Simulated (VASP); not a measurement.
A run of VASP 6.6.1 is set up as follows.

The input INCAR:

```
  ALGO = Fast
  EDIFF = 1E-7
  ENCUT = 520
  GGA = PE
  ISIF = 2
  ISMEAR = 0
  ISYM = 0
  LASPH = T
  LCHARG = T
  LELF = T
  LREAL = Auto
  LVHAR = T
  LWAVE = F
  NBANDS = 97
  NELM = 60
  PREC = Accurate
  SIGMA = 0.1
```

File KPOINTS:

```
k-points
0
Gamma
  4 4 3
```

POSCAR

```
GaCu6Si
1.0
    5.2426570723     -0.0703095214      0.0118125198
   -0.0531598894      6.1222015574     -0.2082817567
    0.0079767017     -0.2109560830      6.2224101250
Si Cu Ga
2 12 2
Direct
    1.0016224876      0.9562922191      0.5265172085
    0.2573474151      0.7046717818      0.8103171228
    0.0085347320      0.0370692128      0.9491907924
    0.4995622902      0.0363117700      0.9621962273
    1.0000100335      0.4580476978      0.0430349166
    0.2451497634      0.2046002862      0.2902493467
    0.4976399157      0.4565318240      0.0373321095
    0.4880421852      0.9530106123      0.5469324360
    0.7499287454      0.2018349348      0.2926535702
    0.0037577965      0.5465964305      0.4639382793
    0.2470281360      0.7951159691      0.2058053324
    0.2447718471      0.2927571653      0.7037716638
    0.7542833005      0.7937229734      0.2089972468
    0.7550972823      0.7149320517      0.7851542901
    0.4986534381      0.5393515705      0.4392765161
    0.7461722344      0.2868915618      0.7197086823
```

Potentials or basis: VASP PAW PBE potentials, release 64 (Si, Cu, Ga_d).

The run is started by

```console
$ cat potpaw_PBE.64/Si/POTCAR potpaw_PBE.64/Cu/POTCAR potpaw_PBE.64/Ga_d/POTCAR > POTCAR
$ mpirun -np 1 vasp_std > vasp.out
```

Problem. Estimate the largest force.

Solution. 0.029 eV/Å.

Problem. What does it give for the pressure?

Solution. 0.4 GPa.

Forces on the atoms (eV/Å):
```
Si   0.010 -0.002  0.027
Si  -0.004  0.004 -0.019
Cu   0.006  0.003 -0.002
Cu  -0.003  0.003  0.004
Cu  -0.002  0.001  0.005
Cu  -0.001 -0.008 -0.003
Cu  -0.007 -0.005 -0.005
Cu  -0.002  0.001 -0.006
Cu  -0.002  0.001 -0.001
Cu  -0.003  0.005 -0.005
Cu   0.001  0.011  0.002
Cu   0.002 -0.001  0.003
Cu  -0.001  0.000 -0.001
Cu   0.001 -0.006  0.002
Ga   0.001 -0.001  0.021
Ga   0.002 -0.007 -0.022
```

The PBE single point behind this (16 atoms in its input) took 8.9 min on one MPI rank of Intel Xeon 6975P-C (Granite Rapids). The host was shared with other jobs, which can slow a run.
